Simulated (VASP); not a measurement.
A run of VASP 6.6.1:

INCAR

```
  PREC = Accurate
  ENCUT = 520
  EDIFF = 1E-6
  ISMEAR = 0
  SIGMA = 0.05
  LREAL = F
  LASPH = T
  NELM = 80
  ALGO = Normal
  ISIF = 2
  LWAVE = F
  LCHARG = T
  GGA = PE
  LELF = T
  LVHAR = T
  NBANDS = 37
```

KPOINTS

```
Automatic mesh
0
Gamma
  8 8 8
```

POSCAR

```
LuC
1.0
   -0.0057727339      5.2856960491      5.2999887130
    2.6344563306      0.0006874152      2.6464205744
    2.6346876359      2.6395055478      0.0004561098
Lu C
2 2
Direct
   -0.0051787783     -0.0103253418     -0.0041365548
    0.4948369893     -0.0062874367     -0.0069327055
    0.1201156096      0.2393197997      0.2455932376
    0.6201211754      0.2434246852      0.2428040977
```

Potentials or basis: VASP PAW PBE potentials, release 64 (Lu, C).

Command:

```bash
$ cat potpaw_PBE.64/Lu/POTCAR potpaw_PBE.64/C/POTCAR > POTCAR
$ mpirun -np 1 vasp_std > vasp.out
```

Hardware: 1 thread of Intel(R) Xeon(R) 6975P-C (Granite Rapids) (shared host).

Q: How long does it take, and how much memory?

A: Run time: 10 min on 1 thread of Intel(R) Xeon(R) 6975P-C (Granite Rapids), on a shared host, peak memory 0.65 GiB. Counts: scf iterations 20, k points 260.
